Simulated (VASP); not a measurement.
# LiBr in VASP: further runs

LiBr is run at these levels: PBE+D4; tasks: single point.

Everything below comes from runs of VASP 6.6.1. Logs are shortened: lines on timing, memory, paths and dates and some standing lists are left out, and cuts for length are marked.

### 1 The cell of the first run

Symmetry: Fm-3m, No. 225, cubic system. Conventional cell: a = 5.501 Å, b = 5.501 Å, c = 5.501 Å, α = 90.00°, β = 90.00°, γ = 90.00°. Li (site symmetry m-3m) has 6 Br at 2.75 Å within 3.6 Å. Br (site symmetry m-3m) has 6 Li at 2.75 Å within 3.6 Å.

### 2 Single point, PBE+D4

Input file INCAR:

```
  ALGO = Normal
  EDIFF = 1E-6
  ENCUT = 750
  GGA = PE
  GGA_COMPAT = False
  ISIF = 2
  ISMEAR = 0
  IVDW = 13
  LASPH = True
  LCHARG = True
  LELF = True
  LREAL = False
  LVHAR = True
  LWAVE = False
  NBANDS = 12
  NELM = 120
  PREC = Accurate
  SIGMA = 0.01
```

Input file KPOINTS:

```
k-points
0
Gamma
  4 4 4
```

Input file POSCAR:

```
LiBr
1.0
    0.0000000000      2.7506500000      2.7506500000
    2.7506500000      0.0000000000      2.7506500000
    2.7506500000      2.7506500000      0.0000000000
Li Br
1 1
Direct
    0.0000000000      0.0000000000      0.0000000000
    0.5000000000      0.5000000000      0.5000000000
```

Potentials or basis: VASP PAW PBE potentials, release 64 (Li_sv, Br).

Run with:

```sh
$ cat potpaw_PBE.64/Li_sv/POTCAR potpaw_PBE.64/Br/POTCAR > POTCAR
$ mpirun -np 1 vasp_std > vasp.out
```

OUTCAR:

```text
EDIFF = 1E-6
   ENCUT = 750
   GGA = PE
   ISIF = 2
   ISMEAR = 0
   IVDW = 13
   LASPH = True
   LREAL = False
   NELM = 120
   PREC = Accurate

 ion  position               nearest neighbor table
   1  0.000  0.000  0.000-
   2  0.500  0.500  0.500-

  LATTYP: Found a face centered cubic cell.
 ALAT       =     5.5013000000

  Lattice vectors:

 A1 = (   0.0000000000,   2.7506500000,   2.7506500000)
 A2 = (   2.7506500000,   0.0000000000,   2.7506500000)
 A3 = (   2.7506500000,   2.7506500000,   0.0000000000)

Analysis of symmetry for initial positions (statically):
=====================================================================
 Subroutine PRICEL returns:
 Original cell was already a primitive cell.

 Routine SETGRP: Setting up the symmetry group for a
 face centered cubic supercell.

 Subroutine GETGRP returns: Found 48 space group operations
 (whereof 48 operations were pure point group operations)
 out of a pool of 48 trial point group operations.

The static configuration has the point symmetry O_h .

Analysis of symmetry for dynamics (positions and initial velocities):
=====================================================================
 Subroutine PRICEL returns:
 Original cell was already a primitive cell.

 Routine SETGRP: Setting up the symmetry group for a
 face centered cubic supercell.

 Subroutine GETGRP returns: Found 48 space group operations
 (whereof 48 operations were pure point group operations)
 out of a pool of 48 trial point group operations.

The dynamic configuration has the point symmetry O_h .

 Subroutine INISYM returns: Found 48 space group operations
 (whereof 48 operations are pure point group operations),
 and found     1 'primitive' translations

----------------------------------------------------------------------------------------

                                     Primitive cell

  volume of cell :      41.6233

  direct lattice vectors                    reciprocal lattice vectors
     0.000000000  2.750650000  2.750650000    -0.181775217  0.181775217  0.181775217
     2.750650000  0.000000000  2.750650000     0.181775217 -0.181775217  0.181775217
     2.750650000  2.750650000  0.000000000     0.181775217  0.181775217 -0.181775217

  length of vectors
     3.890006535  3.890006535  3.890006535     0.314843911  0.314843911  0.314843911

  position of ions in fractional coordinates (direct lattice)
     0.000000000  0.000000000  0.000000000
[... 69 lines left out ...]
   POTIM  = 0.5000    time-step for ionic-motion
   TEBEG  =    0.0;   TEEND  =   0.0 temperature during run
   PSTRESS=    0.0 pullay stress
   NELECT =      10.0000    total number of electrons
   NUPDOWN=      -1.0000    fix difference up-down
   EMIN   =  10.00;   EMAX   =-10.00  energy-range for DOS
   EFERMI =   0.00;   METHOD = LEGACY
   ISMEAR =     0;   SIGMA  =   0.01  broadening in eV -4-tet -1-fermi 0-gaus
   EFERMI_NEDOS =   21; number of points for ismear=-14 and -15
   IALGO  =     38    algorithm
   IMIX   =      4    mixing-type and parameters
     AMIX     =   0.40;   BMIX     =  1.00
     AMIX_MAG =   1.60;   BMIX_MAG =  1.00
  volume/ion in A,a.u.               =      20.81       140.44
  Fermi-wavevector in a.u.,A,eV,Ry     =   1.017723  1.923217 14.092366  1.035760
  Thomas-Fermi vector in A             =   2.151140
   LORBIT       =      0    0 simple, 1 ext, 2 COOP (PROOUT), +10 PAW based schemes
   GGA     = PE    functional components
   LHFCALC =     F    Hartree Fock is set to
   AEXX    =    0.0000 exact exchange contribution
   IVDW    =    13    specifies the selected vdW correction
   LEPSILON=     F    determine dielectric tensor
   LRPA    =     F    only Hartree local field effects (RPA)
 non-spin polarized calculation
 Gauss-broadening in eV      SIGMA  =   0.01
  energy-cutoff  :      750.00
  volume of cell :       41.62
 maximum number of plane-waves:      1964
 NGX is ok and might be reduce to    36
   NGX = 17   NGY = 17   NGZ = 17

 number of electron      10.0000001 magnetization

 Free energy of the ion-electron system (eV)
  ---------------------------------------------------
  ext. energy  EPLUGINS =         0.00000000
  ---------------------------------------------------
  free energy    TOTEN  =        -6.63089106 eV

  energy without entropy =       -6.63089106  energy(sigma->0) =       -6.63089106

 E-fermi :   0.5179     XC(G=0):  -8.4219

 val. band max:        0.3193241485   @ k =   0.0000   0.0000   0.0000
 cond. band min:       5.2576346758   @ k =   0.0000   0.0000   0.0000
 fundamental gap:      4.9383105273
 Fermi energy:         0.5179124382

 k-point     1 :       0.0000    0.0000    0.0000
  band No.  band energies     occupation
      1     -44.0935      2.00000
      2     -13.1109      2.00000
      3       0.3193      2.00000
      4       0.3193      2.00000
      5       0.3193      2.00000
      6       5.2576      0.00000
      7      10.8155      0.00000
      8      10.8155      0.00000
      9      10.8155      0.00000
     10      12.5525      0.00000
     11      12.5525      0.00000
     12      12.5525      0.00000
[... 91 lines left out ...]
 k-point     8 :      -0.2500    0.5000    0.2500
  band No.  band energies     occupation
      1     -44.0921      2.00000
      2     -12.4536      2.00000
      3      -1.8195      2.00000
      4      -1.8195      2.00000
      5      -0.8194      2.00000
      6       8.3279      0.00000
      7       8.8810      0.00000
      8       9.7653      0.00000
      9       9.7653      0.00000
     10      14.2980      0.00000
     11      14.2980      0.00000
     12      17.6626      0.00000

------------------------ aborting loop because EDIFF is reached ----------------------------------------

  DFT-D4 for vdW energy calculation

  Edisp (eV):   -0.28944

  FORCE on cell =-STRESS in cart. coord.  units (eV):
  Direction    XX          YY          ZZ          XY          YZ          ZX
  --------------------------------------------------------------------------------------
  -------------------------------------------------------------------------------------
  Total      -0.24544    -0.24544    -0.24544    -0.00000     0.00000     0.00000
  in kB      -9.44772    -9.44772    -9.44772    -0.00000     0.00000     0.00000
  external pressure =       -9.45 kB  Pullay stress =        0.00 kB

 VOLUME and BASIS-vectors are now :
 -----------------------------------------------------------------------------
  energy-cutoff  :      750.00
  volume of cell :       41.62
      direct lattice vectors                 reciprocal lattice vectors
     0.000000000  2.750650000  2.750650000    -0.181775217  0.181775217  0.181775217
     2.750650000  0.000000000  2.750650000     0.181775217 -0.181775217  0.181775217
     2.750650000  2.750650000  0.000000000     0.181775217  0.181775217 -0.181775217

 POSITION                                       TOTAL-FORCE (eV/Angst)
 -----------------------------------------------------------------------------------
      0.00000      0.00000      0.00000         0.000000     -0.000000     -0.000000
      2.75065      2.75065      2.75065        -0.000000      0.000000      0.000000
 -----------------------------------------------------------------------------------
    total drift:                                0.000000      0.000000      0.000000

  FREE ENERGIE OF THE ION-ELECTRON SYSTEM (eV)
  ---------------------------------------------------
  free  energy   TOTEN  =        -6.9203306936 eV

  energy  without entropy=       -6.9203306936  energy(sigma->0) =       -6.92033069
```

stdout:

```text
POSCAR found type information on POSCAR LiBr
 POSCAR found :  2 types and       2 ions
 scaLAPACK will be used
 LDA part: xc-table for (Slater+PW92), standard interpolation
 POSCAR, INCAR and KPOINTS ok, starting setup
 FFT: planning ... GRIDC
 FFT: planning ... GRID_SOFT
 FFT: planning ... GRID
 WAVECAR not read
 entering main loop
```

Wall time 16 s (1 thread of AMD EPYC 7R43 (Zen 3), shared host); peak memory 0.16 GiB.

Results:

```
Free energy                : -6.9203 eV
Pressure                   : -0.9 GPa
Band gap on the k mesh     : 4.94 eV, direct
Dispersion energy per atom : -0.145 eV
```

Caveat: the k points lie up to 0.49 Å⁻¹ apart.

### 3 Single point, PBE+D4

Input file INCAR:

```
SYSTEM = LiBr
PREC = Accurate
ENCUT = 750
EDIFF = 1E-6
ISMEAR = 0
SIGMA = 0.01
LREAL = .False.
LASPH = .True.
NELM = 120
ALGO = Normal
ISIF = 2
LWAVE = .False.
LCHARG = .True.
GGA = PE
IVDW = 13
LELF = .True.
LVHAR = .True.
NBANDS = 12
GGA_COMPAT = .False.
```

Input file KPOINTS:

```
Automatic mesh
0
Gamma
  4 4 4
  0 0 0
```

POSCAR, as its differences from that of step 2:

```diff
@@ -9,2 +9,2 @@
     0.0000000000      0.0000000000      0.0000000000
-    0.5000000000      0.5000000000      0.5000000000
+    0.5000000000      0.5150000000      0.5000000000
```

Potentials or basis: VASP PAW PBE potentials, release 64 (Li_sv, Br).

Run with:

```sh
$ cat potpaw_PBE.64/Li_sv/POTCAR potpaw_PBE.64/Br/POTCAR > POTCAR
$ mpirun -np 1 vasp_std > vasp.out
```

It took 27 s on 1 thread of AMD EPYC 7R43 (Zen 3), shared host; peak memory 0.17 GiB.

The run converged. Its results:

```
Free energy                : -6.9195 eV
Pressure                   : -0.9 GPa
Largest force              : 0.027 eV/Å
Band gap on the k mesh     : 4.94 eV, direct
Dispersion energy per atom : -0.145 eV
```

Forces in eV/Å, atoms in the order of the input:
```
Li   0.019  0.000  0.019
Br  -0.019  0.000 -0.019
```

Levels at points of the mesh, in eV from the valence-band top:
```csv
k point,band 1,band 2,band 3,band 4,band 5,band 6,band 7,band 8,band 9,band 10
"(0.00, 0.00, 0.00)",-44.41,-13.43,0.00,0.00,0.00,4.94,10.48,10.48,10.50,12.21
"(0.50, 0.00, 0.00)",-44.41,-12.96,-2.88,-0.26,-0.26,5.62,8.10,8.11,11.75,14.02
"(0.00, 0.50, 0.00)",-44.41,-12.96,-2.88,-0.27,-0.26,5.62,8.10,8.10,11.74,14.03
"(0.50, 0.50, 0.00)",-44.41,-12.77,-2.88,-1.14,-1.14,6.24,7.11,11.63,12.44,12.44
"(0.50, 0.00, 0.50)",-44.41,-12.77,-2.88,-1.14,-1.14,6.24,7.10,11.62,12.43,12.45
```

Caveat: the k points lie up to 0.49 Å⁻¹ apart.
